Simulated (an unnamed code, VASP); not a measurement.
**ZnO in VASP and in the unnamed code**

File INCAR:

```
SYSTEM = ZnO
ALGO     = Normal         ! electronic algorithm
DIPOL    = 0.5 0.5 0.500
EDIFF    = 1E-6           ! SCF threshold, eV
ENCUT    = 520            ! plane-wave cutoff, eV
GGA      = PE             ! functional
IDIPOL   = 3            
ISIF     = 2              ! what is computed and relaxed
ISMEAR   = -1             ! smearing method
LASPH    = .True.         ! aspherical terms in the spheres
LCHARG   = .True.         ! write CHGCAR
LDIPOL   = .True.       
LELF     = .True.         ! ELF
LREAL    = .False.        ! projectors in reciprocal space
LVACPOTAV= .True.       
LVHAR    = .True.       
LWAVE    = .False.        ! write WAVECAR
NBANDS   = 46             ! bands
NELM     = 80             ! most SCF steps
PREC     = Accurate       ! precision mode
SIGMA    = 0.02           ! smearing width, eV
```

KPOINTS

```
k-points
0
Gamma
  9 6 1
  0 0 0
```

Contents of POSCAR:

```
ZnO
1.0
    3.2791046797      0.0000000000      0.0000000000
    0.0000000000      5.2939910384      0.0000000000
    0.0000000000      0.0000000000     12.8250000000
Zn O
4 4
Direct
    0.0000000000      0.0860981832      0.3878795539
    0.5000000000      0.5595313324      0.4042578926
    0.5000000000      0.0595309666      0.5957421975
    0.0000000000      0.5860975898      0.6121205572
    0.0000000000      0.4279733616      0.3508782481
    0.5000000000      0.9263980650      0.4297565847
    0.5000000000      0.4263976856      0.5702434785
    0.0000000000      0.9279728158      0.6491217519
```

Input for the unnamed code:

```yaml
crystal:
  lattice:
    - [3.2791046797, 0.0, 0.0]
    - [0.0, 5.2939910384, 0.0]
    - [0.0, 0.0, 12.825]
  atoms:
    - { symbol: Zn, position: [0.0, 0.0860981832, 0.3878795539] }
    - { symbol: O, position: [0.0, 0.4279733616, 0.3508782481] }
    - { symbol: Zn, position: [0.5, 0.5595313324, 0.4042578926] }
    - { symbol: O, position: [0.5, 0.926398065, 0.4297565847] }
    - { symbol: Zn, position: [0.5, 0.0595309666, 0.5957421975] }
    - { symbol: O, position: [0.5, 0.4263976856, 0.5702434785] }
    - { symbol: Zn, position: [0.0, 0.5860975898, 0.6121205572] }
    - { symbol: O, position: [0.0, 0.9279728158, 0.6491217519] }
kpoints:
  mp_grid: { grid: [9, 6, 1] }
scf:
  occupations: { method: fermi_dirac, width: 0.02 }
hamiltonian:
  xc: pbe
  pseudopotentials: { kind: all_electron, lapw: { basis_error: 0.001 } }
output:
  forces: true
  stress: true
  eigenvalues: true
efield:
  axis: 3
  amplitude: 0
  dipole_correction: true
```

Alike in both runs: task single point; functional PBE; k mesh 9 × 6 × 1; occupations fermi-dirac, width 0.02 eV; no spin polarisation.

|  | VASP | unnamed code |
| --- | --- | --- |
| version | VASP 6.6.1 | unnamed code |
| potentials or method | VASP PAW PBE potentials, release 64 (Zn, O), cutoff 520 eV | all-electron LAPW, scalar-relativistic |

The unnamed code gave:

```
gap on the k mesh at the Fermi level (eV) : 1.34
rms of the force components (eV/Å)        : 0.004
```

Problem. Estimate VASP's values.

Solution. gap on the k mesh at the Fermi level (eV): 1.31; rms of the force components (eV/Å): 0.035.

The unnamed code ran all-electron here, and VASP with PAW potentials. The unnamed code's warnings: vacuum density over bound.

Cost of the runs:

|  | VASP | unnamed code |
| --- | --- | --- |
| wall time | not given | 203 s |
| run on | 1 core | 3 threads |
| processor | Intel Xeon 6975P-C (Granite Rapids) | Arm Neoverse V1 |
| launch command | `mpirun -np 1 vasp_std > vasp.out` | `dft run input.yaml --threads 3 --pin off --max-ram 8192MiB --backend cpu --events-out ev --progress --plain --runs-dir out` |

Each run was timed once on a shared host, so it is rough. A time includes anything else that the run computed. The unnamed code was a development build.
